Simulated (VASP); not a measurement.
# AgAs (Pmma) in VASP: a series of runs

AgAs is run at these levels: LDA; tasks: single point, relaxation of cell and atoms.

All numbers are computed with VASP 6.6.1; they aren't measurements. Logs are shortened: lines on timing, memory, paths and dates and some standing lists are left out, and cuts for length are marked.

## Step 1: The cell of the first run

It takes space group Pmma (No. 51, orthorhombic). The conventional cell has a = 4.991 Å, b = 2.961 Å, c = 5.173 Å, α = 90.00°, β = 90.00°, γ = 90.00°. Ag (site symmetry mm2) has 4 Ag at 2.96 to 3.02 Å and 8 As at 2.98 to 3.03 Å within 3.9 Å. Within 3.9 Å of As (site symmetry mm2) lie 4 As at 2.96 to 3.03 Å and 8 Ag at 2.98 to 3.03 Å.

## Step 2: Single point, LDA

Contents of INCAR:

```
SYSTEM = AgAs
PREC     = Accurate       ! precision mode
ENCUT    = 500            ! plane-wave cutoff, eV
EDIFF    = 1E-6           ! SCF threshold, eV
ISMEAR   = 0              ! smearing method
SIGMA    = 0.1            ! smearing width, eV
LREAL    = .False.        ! projectors in reciprocal space
LASPH    = .True.         ! aspherical terms in the spheres
NELM     = 120            ! most SCF steps
ALGO     = Normal         ! electronic algorithm
ISIF     = 2              ! what is computed and relaxed
LWAVE    = .False.        ! write WAVECAR
LCHARG   = .False.        ! write CHGCAR
NBANDS   = 24             ! bands
GGA_COMPAT= .False.
```

Contents of KPOINTS:

```
Automatic mesh
0
Gamma
  4 6 4
  0 0 0
```

Contents of POSCAR:

```
AgAs
1.0
    4.9913820000      0.0000000000      0.0000000000
    0.0000000000      2.9607890000      0.0000000000
    0.0000000000      0.0000000000      5.1726990000
Ag As
2 2
Direct
    0.2500000000      0.0000000000      0.8352290000
    0.7500000000      0.0000000000      0.1647710000
    0.7500000000      0.5000000000      0.6656450000
    0.2500000000      0.5000000000      0.3343550000
```

Potentials or basis: VASP PAW LDA potentials, release 64 (Ag, As).

Started as:

```console
> cat potpaw_LDA.64/Ag/POTCAR potpaw_LDA.64/As/POTCAR > POTCAR
> mpirun -np 1 vasp_std > vasp.out
```

OUTCAR:

```text
SYSTEM = AgAs
   PREC = Accurate
   ENCUT = 500
   EDIFF = 1E-6
   ISMEAR = 0
   LREAL = .False.
   LASPH = .True.
   NELM = 120
   ISIF = 2

 ion  position               nearest neighbor table
   1  0.250  0.000  0.835-   4 2.98   4 2.98   4 2.98   4 2.98   2 3.02   2 3.02   3 3.03   3 3.03
                             3 3.03   3 3.03
   2  0.750  0.000  0.165-   3 2.98   3 2.98   3 2.98   3 2.98   1 3.02   1 3.02   4 3.03   4 3.03
                             4 3.03   4 3.03
   3  0.750  0.500  0.666-   2 2.98   2 2.98   2 2.98   2 2.98   1 3.03   1 3.03   1 3.03   1 3.03

   4  0.250  0.500  0.334-   1 2.98   1 2.98   1 2.98   1 2.98   2 3.03   2 3.03   2 3.03   2 3.03

  LATTYP: Found a simple orthorhombic cell.
 ALAT       =     2.9607890000
 B/A-ratio  =     1.6858283383
 C/A-ratio  =     1.7470677580

  Lattice vectors:

 A1 = (   0.0000000000,  -2.9607890000,   0.0000000000)
 A2 = (   4.9913820000,   0.0000000000,   0.0000000000)
 A3 = (   0.0000000000,   0.0000000000,   5.1726990000)

Analysis of symmetry for initial positions (statically):
=====================================================================
 Subroutine PRICEL returns:
 Original cell was already a primitive cell.

 Routine SETGRP: Setting up the symmetry group for a
 simple orthorhombic supercell.

 Subroutine GETGRP returns: Found  8 space group operations
 (whereof  4 operations were pure point group operations)
 out of a pool of  8 trial point group operations.

The static configuration has the point symmetry C_2h.
 The point group associated with its full space group is D_2h.

Analysis of symmetry for dynamics (positions and initial velocities):
=====================================================================
 Subroutine PRICEL returns:
 Original cell was already a primitive cell.

 Routine SETGRP: Setting up the symmetry group for a
 simple orthorhombic supercell.

 Subroutine GETGRP returns: Found  8 space group operations
 (whereof  4 operations were pure point group operations)
 out of a pool of  8 trial point group operations.

The dynamic configuration has the point symmetry C_2h.
 The point group associated with its full space group is D_2h.

 Subroutine INISYM returns: Found  8 space group operations
 (whereof  4 operations are pure point group operations),
 and found     1 'primitive' translations

----------------------------------------------------------------------------------------

                                     Primitive cell

  volume of cell :      76.4444

[... 94 lines left out ...]
   EDIFFG = 0.1E-04   stopping-criterion for IOM
   NSW    =      0    number of steps for IOM
   IBRION =     -1    ionic relax: 0-MD 1-quasi-New 2-CG
   NFREE  =      0    steps in history (QN), initial steepest desc. (CG)
   ISIF   =      2    stress and relaxation
   ISYM   =      2    0-nonsym 1-usesym 2-fastsym
   POTIM  = 0.5000    time-step for ionic-motion
   TEBEG  =    0.0;   TEEND  =   0.0 temperature during run
   PSTRESS=    0.0 pullay stress
   NELECT =      32.0000    total number of electrons
   NUPDOWN=      -1.0000    fix difference up-down
   EMIN   =  10.00;   EMAX   =-10.00  energy-range for DOS
   EFERMI =   0.00;   METHOD = LEGACY
   ISMEAR =     0;   SIGMA  =   0.10  broadening in eV -4-tet -1-fermi 0-gaus
   EFERMI_NEDOS =   21; number of points for ismear=-14 and -15
   IALGO  =     38    algorithm
   IMIX   =      4    mixing-type and parameters
     AMIX     =   0.40;   BMIX     =  1.00
     AMIX_MAG =   1.60;   BMIX_MAG =  1.00
  volume/ion in A,a.u.               =      19.11       128.97
  Fermi-wavevector in a.u.,A,eV,Ry     =   1.224643  2.314241 20.405359  1.499752
  Thomas-Fermi vector in A             =   2.359711
   LORBIT       =      0    0 simple, 1 ext, 2 COOP (PROOUT), +10 PAW based schemes
   GGA     = CA    functional components
   LHFCALC =     F    Hartree Fock is set to
   AEXX    =    0.0000 exact exchange contribution
   IVDW    =     0    specifies the selected vdW correction
   LEPSILON=     F    determine dielectric tensor
   LRPA    =     F    only Hartree local field effects (RPA)
 non-spin polarized calculation
 Gauss-broadening in eV      SIGMA  =   0.10
  energy-cutoff  :      500.00
  volume of cell :       76.44
 maximum number of plane-waves:      1968
   NGX = 19   NGY = 11   NGZ = 19

 number of electron      32.0000012 magnetization

 Free energy of the ion-electron system (eV)
  ---------------------------------------------------
  ext. energy  EPLUGINS =         0.00000000
  ---------------------------------------------------
  free energy    TOTEN  =       -17.20256515 eV

  energy without entropy =      -17.19282327  energy(sigma->0) =      -17.19769421

 E-fermi :   6.7748     XC(G=0): -11.3963

 val. band max:        6.7675032618   @ k =   0.0000   0.1667   0.2500
 cond. band min:       6.7882857607   @ k =   0.0000   0.5000   0.0000
 fundamental gap:      0.0207824989
 Fermi energy:         6.7748325343

 k-point     1 :       0.0000    0.0000    0.0000
  band No.  band energies     occupation
      1      -6.3981      2.00000
      2      -4.2019      2.00000
      3       1.1392      2.00000
      4       1.2499      2.00000
      5       1.3503      2.00000
      6       1.5716      2.00000
[... 637 lines left out ...]
     23      12.9641      0.00000
     24      12.9641      0.00000

 [... further k-points ...]

------------------------ aborting loop because EDIFF is reached ----------------------------------------

  FORCE on cell =-STRESS in cart. coord.  units (eV):
  Direction    XX          YY          ZZ          XY          YZ          ZX
  --------------------------------------------------------------------------------------
  -------------------------------------------------------------------------------------
  Total       -3.1164654     -5.3842323     -3.3082517      0.0000000      0.0000000      0.0000000
  in kB      -65.3171783   -112.8467079    -69.3367783      0.0000000      0.0000000      0.0000000
  external PRESSURE =     -82.5002215 kB  Pullay stress =       0.0000000 kB

 VOLUME and BASIS-vectors are now :
 -----------------------------------------------------------------------------
  energy-cutoff  :      500.00
  volume of cell :       76.44
      direct lattice vectors                 reciprocal lattice vectors
     4.991382000  0.000000000  0.000000000     0.200345315  0.000000000  0.000000000
     0.000000000  2.960789000  0.000000000     0.000000000  0.337747810  0.000000000
     0.000000000  0.000000000  5.172699000     0.000000000  0.000000000  0.193322674

 POSITION                                       TOTAL-FORCE (eV/Angst)
 -----------------------------------------------------------------------------------
      1.24785      0.00000      4.32039         0.000000     -0.000000      0.152899
      3.74354      0.00000      0.85231        -0.000000     -0.000000     -0.152899
      3.74354      1.48039      3.44318        -0.000000     -0.000000      0.125848
      1.24785      1.48039      1.72952        -0.000000      0.000000     -0.125848
 -----------------------------------------------------------------------------------
    total drift:                                0.000000     -0.000000      0.000000

  FREE ENERGIE OF THE ION-ELECTRON SYSTEM (eV)
  ---------------------------------------------------
  free  energy   TOTEN  =       -17.2025651512 eV

  energy  without entropy=      -17.1928232667  energy(sigma->0) =      -17.19769421
```

OSZICAR:

```text
N       E                     dE             d eps       ncg     rms          rms(c)
DAV:   1     0.159450229538E+03    0.15945E+03   -0.14520E+04  1728   0.119E+03
DAV:   2    -0.121970388028E+02   -0.17165E+03   -0.16102E+03  2072   0.251E+02
DAV:   3    -0.179230819272E+02   -0.57260E+01   -0.56761E+01  2112   0.453E+01
DAV:   4    -0.179523719498E+02   -0.29290E-01   -0.29284E-01  1856   0.346E+00
DAV:   5    -0.179525780201E+02   -0.20607E-03   -0.20607E-03  2112   0.291E-01    0.746E+00
DAV:   6    -0.172570070657E+02    0.69557E+00   -0.31918E+00  1896   0.187E+01    0.660E+00
DAV:   7    -0.172180688790E+02    0.38938E-01   -0.22231E-01  1776   0.428E+00    0.350E+00
DAV:   8    -0.172044663789E+02    0.13603E-01   -0.36101E-02  1880   0.137E+00    0.337E-01
DAV:   9    -0.172026491443E+02    0.18172E-02   -0.55304E-03  1848   0.762E-01    0.104E-01
DAV:  10    -0.172025635431E+02    0.85601E-04   -0.59744E-04  1960   0.131E-01    0.240E-02
DAV:  11    -0.172025652310E+02   -0.16879E-05   -0.44228E-05  1800   0.334E-02    0.630E-03
DAV:  12    -0.172025651512E+02    0.79814E-07   -0.22679E-06  1600   0.136E-02
   1 F= -.17202565E+02 E0= -.17197694E+02  d E =-.974188E-02
```

Run time: 41 s. Hardware: 1 thread of Intel Xeon 8481C, shared host; peak memory 0.19 GiB.

Results:

* Free energy: -17.2026 eV
* Pressure: -8.3 GPa
* Largest force: 0.153 eV/Å
* Band gap on the k mesh: zero (bands 16 and 17 overlap by 2.13 eV)

Forces in eV/Å, atoms in the order of the input:
```
Ag   0.000  0.000  0.153
Ag   0.000  0.000 -0.153
As   0.000  0.000  0.126
As   0.000  0.000 -0.126
```

Levels at points of the mesh, in eV from the Fermi level:
```tsv
k point	band 13	band 14	band 15	band 16	band 17	band 18	band 19	band 20
(0.00, 0.00, 0.00)	-3.81	-3.54	-2.65	0.32	0.38	1.37	2.75	4.41
(0.50, 0.00, 0.00)	-3.74	-3.74	-2.02	-2.02	3.34	3.34	3.71	3.71
(0.00, 0.50, 0.00)	-2.83	-1.50	-0.86	0.01	1.20	2.24	2.43	2.58
(0.50, 0.50, 0.00)	-2.65	-2.65	-1.00	-1.00	1.20	1.20	3.02	3.02
(0.00, 0.00, 0.50)	-3.82	-2.08	-1.95	-1.35	3.39	3.59	3.63	4.28
(0.50, 0.00, 0.50)	-3.81	-3.81	1.11	1.11	3.68	3.68	4.03	4.03
(0.00, 0.50, 0.50)	-2.98	-2.62	-1.99	-1.01	-0.99	1.59	2.50	4.24
(0.50, 0.50, 0.50)	-3.44	-3.44	-2.84	-2.84	1.07	1.07	2.27	2.27
```

Caveat: the cell stands under tension.

## Step 3: Relaxation of cell and atoms, LDA

Contents of INCAR:

```
PREC = Accurate
ENCUT = 500
EDIFF = 1E-7
ISMEAR = 0
SIGMA = 0.1
LREAL = False
LASPH = True
NELM = 120
ALGO = Normal
ISIF = 3
LWAVE = False
LCHARG = False
GGA = CA
IBRION = 2
NSW = 100
EDIFFG = -0.05
GGA_COMPAT = False
NELMIN = 4
```

Contents of KPOINTS:

```
regular mesh
0
Gamma
  4 6 4
```

POSCAR is that of step 2.

Potentials or basis: VASP PAW LDA potentials, release 64 (Ag, As).

Started as:

```console
> cat potpaw_LDA.64/Ag/POTCAR potpaw_LDA.64/As/POTCAR > POTCAR
> mpirun -np 1 vasp_std > vasp.out
```

It took 6.5 min on 1 thread of Intel Xeon 8481C, shared host; peak memory 0.2 GiB.

Results (log left out):

- Free energy: -17.5271 eV
- Relaxed volume: 17.42 Å³/atom
- Relaxed cell: a = 4.680 Å, b = 2.741 Å, c = 5.431 Å, α = 90.00°, β = 90.00°, γ = 90.00°
- Space group after relaxing (to 0.1 Å): Pmma (No. 51)
- Energy gained by relaxing: 81.1 meV/atom
- Ionic steps: 20
- Pressure after relaxing: 0.0 GPa
- Largest force after relaxing: 0.047 eV/Å
- Band gap on the k mesh: zero (bands 16 and 17 overlap by 1.75 eV)

Forces on the atoms (eV/Å):
```
Ag   0.000  0.000  0.040
Ag   0.000  0.000 -0.040
As   0.000  0.000 -0.047
As   0.000  0.000  0.047
```

Stress tensor (GPa, compression positive):
```
 0.00  0.00  0.00
 0.00 -0.23  0.00
 0.00  0.00  0.31
```

Step by step:
```tsv
step	energy change (eV)	largest force (eV/Å)	pressure (GPa)	volume (Å³)
1	0.0000	0.1531	-8.27	76.44
2	-0.1831	0.1740	6.38	66.02
3	-0.2307	0.2087	0.79	68.97
4	-0.2793	0.0784	1.16	68.74
5	-0.2884	0.0346	1.60	68.59
6	-0.2920	0.0487	-1.20	70.37
7	-0.2943	0.0427	-0.16	69.68
8	-0.2961	0.0523	-0.18	69.68
9	-0.3028	0.0696	-0.21	69.69
10	-0.3141	0.0195	-0.12	69.67
11	-0.3166	0.0799	0.89	69.47
12	-0.3182	0.0784	0.29	69.58
13	-0.3196	0.0836	0.21	69.64
14	-0.3218	0.0873	0.04	69.79
15	-0.3220	0.0876	-0.01	69.85
16	-0.3223	0.0851	0.00	69.83
17	-0.3233	0.0763	-0.01	69.79
18	-0.3244	0.0530	0.01	69.71
19	-0.3232	0.0509	0.11	69.54
20	-0.3246	0.0469	0.03	69.67
```

Final structure:
```cif
data_structure
_symmetry_space_group_name_H-M 'P 1'
_symmetry_Int_Tables_number 1
_cell_length_a 4.6797
_cell_length_b 2.7415
_cell_length_c 5.4305
_cell_angle_alpha 90.000
_cell_angle_beta 90.000
_cell_angle_gamma 90.000
_cell_volume 69.67
loop_
_atom_site_label
_atom_site_type_symbol
_atom_site_fract_x
_atom_site_fract_y
_atom_site_fract_z
_atom_site_occupancy
Ag1 Ag 0.25000 0.00000 0.84435 1
Ag2 Ag 0.75000 0.00000 0.15565 1
As1 As 0.75000 0.50000 0.67737 1
As2 As 0.25000 0.50000 0.32263 1
```

Levels at points of the mesh, in eV from the Fermi level:
```tsv
k point	band 14	band 15	band 16	band 17	band 18	band 19
(0.00, 0.00, 0.00)	-3.87	-2.57	0.01	0.33	1.38	4.49
(0.50, 0.00, 0.00)	-3.87	-2.57	-2.57	4.48	4.48	5.54
(0.00, 0.50, 0.00)	-2.16	-0.52	-0.20	1.75	2.20	2.80
(0.50, 0.50, 0.00)	-2.75	-1.10	-1.10	0.97	0.97	2.84
(0.00, 0.00, 0.50)	-2.75	-1.92	-1.04	2.31	2.57	5.04
(0.50, 0.00, 0.50)	-3.85	0.53	0.53	3.17	3.17	5.72
(0.00, 0.50, 0.50)	-2.67	-1.22	-0.73	-0.32	2.49	2.92
(0.50, 0.50, 0.50)	-3.42	-2.64	-2.64	1.66	1.66	2.58
```

Caveat: the relaxation stopped at a loose force limit of 0.05 eV/Å, so its end isn't a converged minimum.

The gap in the log of VASP goes by the Fermi energy; the results here count the filled bands.